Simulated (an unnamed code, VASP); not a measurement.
**One calculation of CdSe, two programs**

Contents of POSCAR:

```
CdSe
1.0
    0.0000000000      2.9487709945      2.9487709945
    2.9487709945      0.0000000000      2.9487709945
    2.9487709945      2.9487709945      0.0000000000
Cd Se
1 1
Direct
    0.0000000000      0.0000000000      0.0000000000
    0.7500000000      0.7500000000      0.7500000000
```

Contents of INCAR.step1:

```
  PREC = Accurate
  ENCUT = 400
  EDIFF = 1E-5
  ISMEAR = 0
  SIGMA = 0.01
  LREAL = F
  LASPH = T
  NELM = 120
  ALGO = Normal
  ISIF = 2
  LWAVE = T
  LCHARG = F
  GGA = PE
  NBANDS = 16
  GGA_COMPAT = F
```

Contents of INCAR.step2:

```
  PREC = Accurate
  ENCUT = 400
  EDIFF = 1E-6
  ISMEAR = 0
  SIGMA = 0.01
  LREAL = F
  LASPH = T
  NELM = 120
  ALGO = Normal
  ISIF = 2
  LWAVE = F
  LCHARG = F
  GGA = PE
  LHFCALC = T
  HFSCREEN = 0.2079
  PRECFOCK = Normal
  ISTART = 1
  NBANDS = 16
  GGA_COMPAT = F
```

Contents of KPOINTS:

```
regular mesh
0
Gamma
  6 6 6
```

Input for the unnamed code:

```yaml
crystal:
  lattice:
    - [0.0, 2.9487709945, 2.9487709945]
    - [2.9487709945, 0.0, 2.9487709945]
    - [2.9487709945, 2.9487709945, 0.0]
  atoms:
    - { symbol: Cd, position: [0.0, 0.0, 0.0] }
    - { symbol: Se, position: [0.75, 0.75, 0.75] }
kpoints:
  mp_grid: { grid: [6, 6, 6] }
  band_path:
    path:
      - [0.0, 0.0, 0.0]
      - [-0.5, -0.5, 0.0]
      - [-0.375, -0.375, 0.25]
      - [-0.375, 0.0, 0.375]
      - [0.0, 0.0, 0.5]
      - [-0.5, -0.25, 0.25]
    npoints: 1
hamiltonian:
  xc: hse06
scf:
  occupations: { method: fixed }
  n_extra_bands: 4
output:
  forces: true
  stress: true
  eigenvalues: true
```

Change from the starting cell: hydrostatic strain -3.9%.

Alike in both runs: task single point; functional HSE06; k mesh 6 × 6 × 6; no spin polarisation.

|  | VASP | unnamed code |
| --- | --- | --- |
| version | VASP 6.6.1 | unnamed code |
| potentials or method | VASP PAW PBE potentials, release 64 (Cd, Se) | plane waves, PAW |
| plane-wave cutoff (eV) | 400 | 420 |
| occupations | gaussian, width 0.01 eV | fixed |
| valence electrons in the cell | 18 | 36 |

```csv
,VASP,unnamed code,unnamed code less VASP
gap on the k mesh at the Fermi level (eV),1.77,1.76,-0.008
pressure (GPa),8.0,8.2,+0.17
```

VASP's potentials hold 18 valence electrons a cell and the unnamed code's 36, so a difference there can come from the potentials and not from the codes. The unnamed code's warnings: stress exchange threshold loose, stress scf threshold loose.

Run times:

- unnamed code: 40 s of wall time on 4 threads of an Arm Neoverse V1, started by `dft run input.yaml --threads 4 --pin off --max-ram 4608MiB --backend cpu --events-out ev --progress --plain --runs-dir out`.

Each run was timed once on a shared host, so it is rough. A run may also have computed things that aren't shown. The unnamed code was a development build.
